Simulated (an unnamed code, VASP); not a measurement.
## Be5Te2: VASP beside the unnamed code

```xyz
7
Lattice="1.9500 1.1258 7.6667 -1.9500 1.1258 7.6667 0.0000 -2.2517 7.6667" Properties=species:S:1:pos:R:3 pbc="T T T"
Be    0.0000    0.0000    7.6590
Be    0.0000    0.0000   15.3410
Be    0.0000    0.0000   11.5000
Be    0.0000    0.0000   18.7220
Be    0.0000    0.0000    4.2780
Te    0.0000    0.0000    1.7250
Te    0.0000    0.0000   21.2750
```

Alike in both runs: task relaxation of cell and atoms; functional PBE; k mesh 5 × 5 × 5; occupations gaussian, width 0.2 eV; no spin polarisation.

|  | VASP | unnamed code |
| --- | --- | --- |
| version | VASP 6.6.1 | unnamed code |
| potentials or method | VASP PAW PBE potentials, release 64 (Be, Te), cutoff 600 eV | scalar-relativistic, plane waves, PAW |
| valence electrons in the cell | 22 | 42 |

The unnamed code gave:

- gap on the k mesh at the Fermi level, each at its own relaxed structure (eV): none
- relaxed volume (Å³/atom): 17.43
- relaxed cell length with the largest relative difference (Å): 9.790

Which values does VASP return?

gap on the k mesh at the Fermi level, each at its own relaxed structure (eV): none; relaxed volume (Å³/atom): 17.77; relaxed cell length with the largest relative difference (Å): 9.903.

A gap of «none» marks a metal or a gap that the smearing closes. VASP's potentials hold 22 valence electrons a cell and the unnamed code's 42, so a difference there can come from the potentials and not from the codes.

The k mesh is coarse, so the values compare programs but aren't converged. Spin-orbit coupling is off throughout. Noted on VASP's run: the volume moved by over 15 %.

Time and hardware:

- unnamed code: 31 s of wall time on 1 thread of an Intel Xeon 6975P-C (Granite Rapids), started by `dft run input.yaml --threads 1 --pin off --max-ram 2560MiB --backend cpu --events-out ev --progress --plain --runs-dir out`.

Each run was timed once on a host shared with other jobs, which can slow it. The unnamed code's time covers its whole relaxation, of 14 steps. The unnamed code was a development build.
